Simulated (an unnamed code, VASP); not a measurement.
Ag in VASP and in the unnamed code

Contents of INCAR:

```
SYSTEM = Ag
PREC     = Accurate       ! precision mode
ENCUT    = 600            ! plane-wave cutoff, eV
EDIFF    = 1E-7           ! SCF threshold, eV
ISMEAR   = 0              ! smearing method
SIGMA    = 0.1            ! smearing width, eV
LREAL    = .FALSE.        ! projectors in reciprocal space
LASPH    = .TRUE.         ! aspherical terms in the spheres
NELM     = 60             ! most SCF steps
ALGO     = Fast           ! electronic algorithm
ISIF     = 3              ! what is computed and relaxed
LWAVE    = .FALSE.        ! write WAVECAR
LCHARG   = .FALSE.        ! write CHGCAR
GGA      = PE             ! functional
IBRION   = 2              ! ionic algorithm
NSW      = 80             ! ionic steps
EDIFFG   = -0.05          ! ionic threshold
```

KPOINTS

```
regular mesh
0
G
  8 8 8
  0 0 0
```

File POSCAR:

```
Ag
1.0
    0.0000000000      1.9341602429      1.9341602429
    1.9341602429      0.0000000000      1.9341602429
    1.9341602429      1.9341602429      0.0000000000
Ag
1
Direct
    0.0000000000      0.0000000000      0.0000000000
```

Input for the unnamed code:

```yaml
crystal:
  lattice:
    - [0.0, 1.934160243, 1.934160243]
    - [1.934160243, 0.0, 1.934160243]
    - [1.934160243, 1.934160243, 0.0]
  atoms:
    - { symbol: Ag, position: [0.0, 0.0, 0.0] }
basis:
  ecutwfc: 420
kpoints:
  mp_grid: { grid: [8, 8, 8] }
hamiltonian:
  xc: pbe
scf:
  occupations: { method: gaussian, width: 0.1 }
output:
  forces: true
  stress: true
  eigenvalues: true
relax:
  adjacent_minimum: "off"
  f_tol: 0.05
  max_steps: 60
  cell: { stress_tol: 0.5 }
```

Alike in both runs: task relaxation of cell and atoms; functional PBE; k mesh 8 × 8 × 8; occupations gaussian, width 0.1 eV; no spin polarisation.

|  | VASP | unnamed code |
| --- | --- | --- |
| version | VASP 6.6.1 | unnamed code |
| potentials or method | VASP PAW PBE potentials, release 64 (Ag), cutoff 600 eV | scalar-relativistic, plane waves, PAW |
| valence electrons in the cell | 11 | 19 |

|  | VASP | unnamed code | unnamed code less VASP |
| --- | --- | --- | --- |
| gap on the k mesh at the Fermi level, each at its own relaxed structure (eV) | none | none | - |
| relaxed volume (Å³/atom) | 18.02 | 17.95 | -0.069 |
| relaxed cell length with the largest relative difference (Å) | 2.943 | 2.939 | -0.0038 |

A gap of «none» marks a metal or a gap that the smearing closes. VASP's potentials hold 11 valence electrons a cell and the unnamed code's 19, so a difference there can come from the potentials and not from the codes.

Noted on VASP's run: the volume moved by over 15 %.

Run times:

- unnamed code: 2 s of wall time on 1 thread of a virtual AMD Turin (Zen 5), started by `dft run input.yaml --threads 1 --pin off --max-ram 2560MiB --backend cpu --events-out ev --progress --plain --runs-dir out`.

Each time is that of a single run on a shared host, so it is rough. The unnamed code's time covers its whole relaxation, of 5 steps. The unnamed code was a development build. These times show the scale of the cost.
